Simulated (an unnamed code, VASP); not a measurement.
## OsI3: VASP beside the unnamed code

File INCAR:

```
PREC     = Accurate       # precision mode
ENCUT    = 520            # plane-wave cutoff, eV
EDIFF    = 1E-6           # SCF threshold, eV
ISMEAR   = 0              # smearing method
SIGMA    = 0.05           # smearing width, eV
LREAL    = F              # projectors in reciprocal space
LASPH    = T              # aspherical terms in the spheres
NELM     = 150            # most SCF steps
ALGO     = Normal         # electronic algorithm
ISIF     = 2              # what is computed and relaxed
LWAVE    = F              # write WAVECAR
LCHARG   = F              # write CHGCAR
ISPIN    = 2              # spin polarisation
MAGMOM   = 1.94 0.13 0.13 0.13 # initial moments
LORBIT   = 11             # projections on sites
LMAXMIX  = 4              # l up to which the mixer works
LDAU     = T              # DFT+U
LDAUTYPE = 2            
LDAUL    = 2 -1           # shell
LDAUU    = 2 0            # U, eV
LDAUJ    = 0 0          
LDAUPRINT= 1            
GGA      = PE             # functional
NBANDS   = 26             # bands
```

Contents of KPOINTS:

```
Automatic mesh
0
Gamma
  6 6 6
```

Contents of POSCAR:

```
OsI3
1.0
    5.5370319512      0.0000000000      0.0000000000
    0.0000000000      5.5370319512      0.0000000000
    0.0000000000      0.0000000000      5.5370319512
Os I
1 3
Direct
    0.0000000000      0.0000000000      0.0000000000
    0.5000000000      0.0000000000      0.0000000000
    0.0000000000      0.0000000000      0.5000000000
    0.0000000000      0.5000000000      0.0000000000
```

Input for the unnamed code:

```yaml
crystal:
  lattice:
    - [5.5370319512, 0.0, 0.0]
    - [0.0, 5.5370319512, 0.0]
    - [0.0, 0.0, 5.5370319512]
  atoms:
    - { symbol: Os, position: [0.0, 0.0, 0.0], spin: 1.95 }
    - { symbol: I, position: [0.5, 0.0, 0.0] }
    - { symbol: I, position: [0.0, 0.0, 0.5] }
    - { symbol: I, position: [0.0, 0.5, 0.0] }
basis:
  ecutwfc: 420
  ecutrho_ratio: 4
kpoints:
  mp_grid: { grid: [6, 6, 6] }
hamiltonian:
  xc: pbe
  hubbard:
    sites:
      - { species: Os, l: d, u_eff: 2.0, starting_ns: start.occupation_matrices }
    ns_hold: { iters: 6 }
scf:
  occupations: { method: gaussian, width: 0.05 }
  lower_state_search: "off"
output:
  forces: true
  stress: true
  eigenvalues: true
  populations: true
  hubbard: { sites: [{ species: Os, l: d }] }
magnetization:
  spin_polarized: true
```

Alike in both runs: task single point; functional PBE; k mesh 6 × 6 × 6; occupations gaussian, width 0.05 eV; collinear spin; Hubbard terms Os d U = 2.0 eV.

|  | VASP | unnamed code |
| --- | --- | --- |
| version | VASP 6.6.1 | unnamed code |
| potentials or method | VASP PAW PBE potentials, release 64 (Os, I) | scalar-relativistic, plane waves, PAW |
| plane-wave cutoff (eV) | 520 | 420 |
| valence electrons in the cell | 29 | 67 |

|  | VASP | unnamed code | unnamed code less VASP |
| --- | --- | --- | --- |
| gap on the k mesh at the Fermi level (eV) | none | none | - |
| pressure (GPa) | 0.7 | 0.0 | -0.72 |
| net moment per atom (μB) | 0.77 | 0.66 | -0.114 |
| size of the moment on the site where the two differ most (μB) | 2.56 | 1.76 | -0.794 |

The net moments are unlike, so the other rows may belong to different states. Site moments also hang on the region over which each program counts them. The programs project onto different local orbitals, so the same U acts differently, and such runs can settle in different states. A gap of «none» marks a metal or a gap that the smearing closes. VASP's potentials hold 29 valence electrons a cell and the unnamed code's 67, so a difference there can come from the potentials and not from the codes. The unnamed code's warnings: filled band counts differ across k points.

Neither program's run includes spin-orbit coupling.

Cost of the runs:

|  | VASP | unnamed code |
| --- | --- | --- |
| wall time | not given | 16 s |
| run on | 1 core | 2 threads |
| processor | Intel Xeon 6975P-C (Granite Rapids) | Arm Neoverse V2 |
| launch command | `mpirun -np 1 vasp_std > vasp.out` | `dft run input.yaml --threads 2 --pin off --max-ram 2662MiB --backend cpu --events-out ev --progress --plain --runs-dir out` |

Each time is that of a single run on a host shared with other jobs, which can slow it. A time includes anything else that the run computed. The unnamed code was a development build.
